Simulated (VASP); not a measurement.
# InP (P1) in VASP: single point with PBEsol

Aim: the single point of InP with PBEsol.

All numbers are computed with VASP 6.6.1; they aren't measurements. Logs are shortened: lines on timing, memory, paths and dates and some standing lists are left out, and cuts for length are marked.

### 1 The cell of the first run

The typed cell holds 16 atoms: a = 8.355 Å, b = 8.355 Å, c = 8.355 Å, α = 60.00°, β = 60.00°, γ = 60.00°.

### 2 Single point, PBEsol

The input, INCAR:

```
SYSTEM = InP
  PREC = Accurate
  ENCUT = 520
  EDIFF = 1E-6
  ISMEAR = -1
  SIGMA = 0.02
  LREAL = Auto
  LASPH = .TRUE.
  NELM = 60
  ALGO = Normal
  ISIF = 2
  LWAVE = .FALSE.
  LCHARG = .TRUE.
  GGA = PS
  LELF = .TRUE.
  LVHAR = .TRUE.
  NBANDS = 86
```

The input, KPOINTS:

```
regular mesh
0
G
  2 2 2
  0 0 0
```

The input, POSCAR:

```
InP
1.0
    0.0000000000      5.9076266870      5.9076266870
    5.9076266870      0.0000000000      5.9076266870
    5.9076266870      5.9076266870      0.0000000000
In P
8 8
Direct
    0.0008253738      0.0016018277     -0.0007359978
    0.0034562949     -0.0023045634      0.4982634577
   -0.0019210760      0.5002797497      0.0021634746
   -0.0046374799      0.4989083868      0.4992946671
    0.4969033515      0.0066003663     -0.0034336124
    0.5034253445     -0.0011777995      0.5052543362
    0.4989072865      0.4963160598      0.0048031132
    0.5015459942      0.5001931667      0.4938285126
    0.1240204466      0.1290261793      0.1232360368
    0.1215855432      0.1264248808      0.6294954297
    0.1239087266      0.6259678710      0.1302070257
    0.1268046442      0.6217666915      0.6222567360
    0.6279425219      0.1238818969      0.1215789416
    0.6283481839      0.1247938536      0.6185836874
    0.6274612795      0.6246841914      0.1301011456
    0.6254702939      0.6219082882      0.6266233796
```

Potentials or basis: VASP PAW PBE potentials, release 64 (In_d, P).

Command:

```
> cat potpaw_PBE.64/In_d/POTCAR potpaw_PBE.64/P/POTCAR > POTCAR
> mpirun -np 1 vasp_std > vasp.out
```

OUTCAR:

```text
SYSTEM = InP
   PREC = Accurate
   ENCUT = 520
   EDIFF = 1E-6
   ISMEAR = -1
   LREAL = Auto
   LASPH = .TRUE.
   NELM = 60
   ISIF = 2
   GGA = PS

 ion  position               nearest neighbor table
   1  0.001  0.002  0.999-  10 2.52  13 2.54   9 2.56  11 2.56
   2  0.003  0.998  0.498-   9 2.56  14 2.56  12 2.56  10 2.58
   3  0.998  0.500  0.002-  15 2.53   9 2.53  11 2.59  12 2.59
   4  0.995  0.499  0.499-  11 2.52  16 2.52  10 2.54  12 2.57
   5  0.497  0.007  0.997-   9 2.54  13 2.55  14 2.58  15 2.61
   6  0.503  0.999  0.505-  14 2.49  16 2.57  10 2.60  13 2.62
[... 8 lines left out ...]
  15  0.627  0.625  0.130-   8 2.48   3 2.53   5 2.61   7 2.61
  16  0.625  0.622  0.627-   4 2.52   6 2.57   7 2.58   8 2.58

  LATTYP: Found a face centered cubic cell.
 ALAT       =    11.8152533740

  Lattice vectors:

 A1 = (   0.0000000000,   5.9076266870,   5.9076266870)
 A2 = (   5.9076266870,   0.0000000000,   5.9076266870)
 A3 = (   5.9076266870,   5.9076266870,   0.0000000000)

Analysis of symmetry for initial positions (statically):
=====================================================================
 Subroutine PRICEL returns:
 Original cell was already a primitive cell.

 Routine SETGRP: Setting up the symmetry group for a
 face centered cubic supercell.

 Subroutine GETGRP returns: Found  1 space group operations
 (whereof  1 operations were pure point group operations)
 out of a pool of 48 trial point group operations.

The static configuration has the point symmetry C_1 .

Analysis of symmetry for dynamics (positions and initial velocities):
=====================================================================
 Subroutine PRICEL returns:
 Original cell was already a primitive cell.

 Routine SETGRP: Setting up the symmetry group for a
 face centered cubic supercell.

 Subroutine GETGRP returns: Found  1 space group operations
 (whereof  1 operations were pure point group operations)
 out of a pool of 48 trial point group operations.

The dynamic configuration has the point symmetry C_1 .

 Subroutine INISYM returns: Found  1 space group operations
 (whereof  1 operations are pure point group operations),
 and found     1 'primitive' translations

----------------------------------------------------------------------------------------

                                     Primitive cell

  volume of cell :     412.3530

  direct lattice vectors                    reciprocal lattice vectors
     0.000000000  5.907626687  5.907626687    -0.084636357  0.084636357  0.084636357
     5.907626687  0.000000000  5.907626687     0.084636357 -0.084636357  0.084636357
     5.907626687  5.907626687  0.000000000     0.084636357  0.084636357 -0.084636357

  length of vectors
     8.354645782  8.354645782  8.354645782     0.146594470  0.146594470  0.146594470

  position of ions in fractional coordinates (direct lattice)
     0.000825374  0.001601828  0.999264002
     0.003456295  0.997695437  0.498263458
     0.998078924  0.500279750  0.002163475
     0.995362520  0.498908387  0.499294667
     0.496903352  0.006600366  0.996566388
     0.503425345  0.998822201  0.505254336
[... 8 lines left out ...]
     0.627461279  0.624684191  0.130101146
     0.625470294  0.621908288  0.626623380

  ion indices of the primitive-cell ions
   primitive index   ion index
                 1           1
                 2           2
                 3           3
                 4           4
                 5           5
                 6           6
[... 8 lines left out ...]
                15          15
                16          16

----------------------------------------------------------------------------------------

 KPOINTS: regular mesh

Automatic generation of k-mesh.
 Grid dimensions read from file:
 generate k-points for:    2    2    2

 Generating k-lattice:

  Cartesian coordinates                     Fractional coordinates (reciprocal lattice)
    -0.042318178  0.042318178  0.042318178     0.500000000  0.000000000  0.000000000
     0.042318178 -0.042318178  0.042318178     0.000000000  0.500000000  0.000000000
     0.042318178  0.042318178 -0.042318178     0.000000000  0.000000000  0.500000000

  Length of vectors
     0.073297235  0.073297235  0.073297235

  Shift w.r.t. Gamma in fractional coordinates (k-lattice)
     0.000000000  0.000000000  0.000000000

 Subroutine IBZKPT returns following result:
 ===========================================

 Found      8 irreducible k-points:

 Following reciprocal coordinates:
            Coordinates               Weight
  0.000000  0.000000  0.000000      1.000000
  0.500000  0.000000  0.000000      1.000000
  0.000000  0.500000  0.000000      1.000000
  0.000000  0.000000  0.500000      1.000000
  0.500000  0.500000  0.500000      1.000000
  0.500000  0.500000  0.000000      1.000000
  0.000000  0.500000  0.500000      1.000000
  0.500000  0.000000  0.500000      1.000000
   k-points           NKPTS =      8   k-points in BZ     NKDIM =      8   number of bands    NBANDS=     86
   number of dos      NEDOS =    301   number of ions     NIONS =     16
   total plane-waves  NPLWV = 262144
   dimension x,y,z NGX =    64 NGY =   64 NGZ =   64
   dimension x,y,z NGXF=   128 NGYF=  128 NGZF=  128
   ions per type =               8   8
   NGX,Y,Z   is equivalent  to a cutoff of  12.74, 12.74, 12.74 a.u.
   NGXF,Y,Z  is equivalent  to a cutoff of  25.47, 25.47, 25.47 a.u.
 SYSTEM =  InP
   PREC   = accura    normal or accurate (medium, high low for compatibility)
   ISTART =      0    job   : 0-new  1-cont  2-samecut
   ICHARG =      2    charge: 1-file 2-atom 10-const
   ISPIN  =      1    spin polarized calculation?
   LNONCOLLINEAR =      F non collinear calculations
   LSORBIT =      F    spin-orbit coupling
   LASPH  =      T    aspherical Exc in radial PAW
   ENCUT  =  520.0 eV  38.22 Ry    6.18 a.u.  15.53 15.53 15.53*2*pi/ulx,y,z
   NELM   =     60;   NELMIN=  2; NELMDL= -5     # of ELM steps
   EDIFF  = 0.1E-05   stopping-criterion for ELM
   LREAL  =      T    real-space projection
   EDIFFG = 0.1E-04   stopping-criterion for IOM
   NSW    =      0    number of steps for IOM
[... 5 lines left out ...]
   TEBEG  =    0.0;   TEEND  =   0.0 temperature during run
   PSTRESS=    0.0 pullay stress
   NELECT =     144.0000    total number of electrons
   NUPDOWN=      -1.0000    fix difference up-down
   EMIN   =  10.00;   EMAX   =-10.00  energy-range for DOS
   EFERMI =   0.00;   METHOD = LEGACY
   ISMEAR =    -1;   SIGMA  =   0.02  broadening in eV -4-tet -1-fermi 0-gaus
   EFERMI_NEDOS =   21; number of points for ismear=-14 and -15
   IALGO  =     38    algorithm
   IMIX   =      4    mixing-type and parameters
     AMIX     =   0.40;   BMIX     =  1.00
     AMIX_MAG =   1.60;   BMIX_MAG =  1.00
  volume/ion in A,a.u.               =      25.77       173.92
  Fermi-wavevector in a.u.,A,eV,Ry     =   1.152850  2.178570 18.082986  1.329062
  Thomas-Fermi vector in A             =   2.289498
   LORBIT       =      0    0 simple, 1 ext, 2 COOP (PROOUT), +10 PAW based schemes
   GGA     = PS    functional components
   LHFCALC =     F    Hartree Fock is set to
   AEXX    =    0.0000 exact exchange contribution
   IVDW    =     0    specifies the selected vdW correction
   LEPSILON=     F    determine dielectric tensor
   LRPA    =     F    only Hartree local field effects (RPA)
 non-spin polarized calculation
  energy-cutoff  :      520.00
  volume of cell :      412.35
 maximum number of plane-waves:     11094
 NGX is ok and might be reduce to    64
   NGX = 31   NGY = 31   NGZ = 31

 number of electron     144.0000011 magnetization

 Free energy of the ion-electron system (eV)
  ---------------------------------------------------
  ext. energy  EPLUGINS =         0.00000000
  ---------------------------------------------------
  free energy    TOTEN  =       -72.21168614 eV

  energy without entropy =      -72.21168405  energy(sigma->0) =      -72.21168510

 E-fermi :   5.1307     XC(G=0):  -9.3566

 val. band max:        4.9005838863   @ k =   0.0000   0.0000   0.0000
 cond. band min:       5.3506373425   @ k =   0.0000   0.0000   0.0000
 fundamental gap:      0.4500534561
 Fermi energy:         5.1306941320

 k-point     1 :       0.0000    0.0000    0.0000
  band No.  band energies     occupation
      1      -9.4584      2.00000
      2      -9.4558      2.00000
      3      -9.4443      2.00000
      4      -9.3929      2.00000
      5      -9.3892      2.00000
      6      -9.3815      2.00000
[... 76 lines left out ...]
     83       7.0916      0.00000
     84       8.8533      0.00000

 k-point     2 :       0.5000    0.0000    0.0000
  band No.  band energies     occupation
      1      -9.4286      2.00000
      2      -9.4263      2.00000
      3      -9.4140      2.00000
      4      -9.4031      2.00000
      5      -9.3956      2.00000
      6      -9.3897      2.00000
[... 511 lines left out ...]
     83       9.0857      0.00000
     84       9.1797      0.00000

 k-point     8 :       0.5000    0.0000    0.5000
  band No.  band energies     occupation
      1      -9.4305      2.00000
      2      -9.4183      2.00000
      3      -9.3972      2.00000
      4      -9.3880      2.00000
      5      -9.3826      2.00000
      6      -9.3721      2.00000
[... 76 lines left out ...]
     83       9.0912      0.00000
     84       9.1348      0.00000
 [bands above 84 left out]

------------------------ aborting loop because EDIFF is reached ----------------------------------------

  FORCE on cell =-STRESS in cart. coord.  units (eV):
  Direction    XX          YY          ZZ          XY          YZ          ZX
  --------------------------------------------------------------------------------------
  -------------------------------------------------------------------------------------
  Total       -1.9016352     -1.8770880     -1.7900768     -0.1024093     -0.0636987     -0.4579049
  in kB       -7.3887106     -7.2933336     -6.9552560     -0.3979065     -0.2474980     -1.7791671
  external PRESSURE =      -7.2124334 kB  Pullay stress =       0.0000000 kB

 VOLUME and BASIS-vectors are now :
 -----------------------------------------------------------------------------
  energy-cutoff  :      520.00
  volume of cell :      412.35
      direct lattice vectors                 reciprocal lattice vectors
     0.000000000  5.907626687  5.907626687    -0.084636357  0.084636357  0.084636357
     5.907626687  0.000000000  5.907626687     0.084636357 -0.084636357  0.084636357
     5.907626687  5.907626687  0.000000000     0.084636357  0.084636357 -0.084636357

 POSITION                                       TOTAL-FORCE (eV/Angst)
 -----------------------------------------------------------------------------------
      5.91274      5.90815      0.01434         0.039438      0.094532     -0.123151
      8.83757      2.96397      5.91443         0.040748      0.154827      0.006829
      2.96825      5.90906      8.85174        -0.033578     -0.019606      0.385206
      5.89701      8.82988      8.82759         0.164909      0.270352      0.098516
      5.92633      8.82286      2.97451        -0.240107      0.164968     -0.040749
      8.88552      5.95890      8.87472        -0.376963     -0.547879     -0.298357
[... 8 lines left out ...]
      4.45899      4.47540      7.39721        -0.244510     -0.726416      0.159356
      7.37586      7.39690      7.36905         0.213231     -0.166938     -0.182522
 -----------------------------------------------------------------------------------
    total drift:                                0.021872      0.006513      0.003375

  FREE ENERGIE OF THE ION-ELECTRON SYSTEM (eV)
  ---------------------------------------------------
  free  energy   TOTEN  =       -72.2116861397 eV

  energy  without entropy=      -72.2116840531  energy(sigma->0) =      -72.21168510
```

It took 5 min on 1 thread of AMD EPYC 9R45 (Zen 5), shared host; peak memory 0.6 GiB.

What came out:

* Free energy: -72.2117 eV
* Pressure: -0.7 GPa
* Largest force: 0.783 eV/Å
* Band gap on the k mesh: 0.45 eV

Forces on the atoms (eV/Å):
```
In   0.039  0.095 -0.123
In   0.041  0.155  0.007
In  -0.034 -0.020  0.385
In   0.165  0.270  0.099
In  -0.240  0.165 -0.041
In  -0.377 -0.548 -0.298
In   0.070  0.029  0.257
In   0.390  0.313 -0.196
P   -0.060  0.107 -0.100
P   -0.470  0.015  0.142
P   -0.292 -0.245  0.074
P    0.175  0.042 -0.081
P    0.272  0.179 -0.238
P    0.353  0.336  0.137
P   -0.245 -0.726  0.159
P    0.213 -0.167 -0.183
```

Caveat: the k points lie up to 0.46 Å⁻¹ apart; semilocal functionals underestimate gaps, and a narrow one can read as zero; the PAW data sets were made with another functional, which shifts forces and pressure a little; spin-orbit coupling is left out, which moves the levels of the heavy elements. A hybrid or GW would open this gap; PBEsol tends to underestimate it.
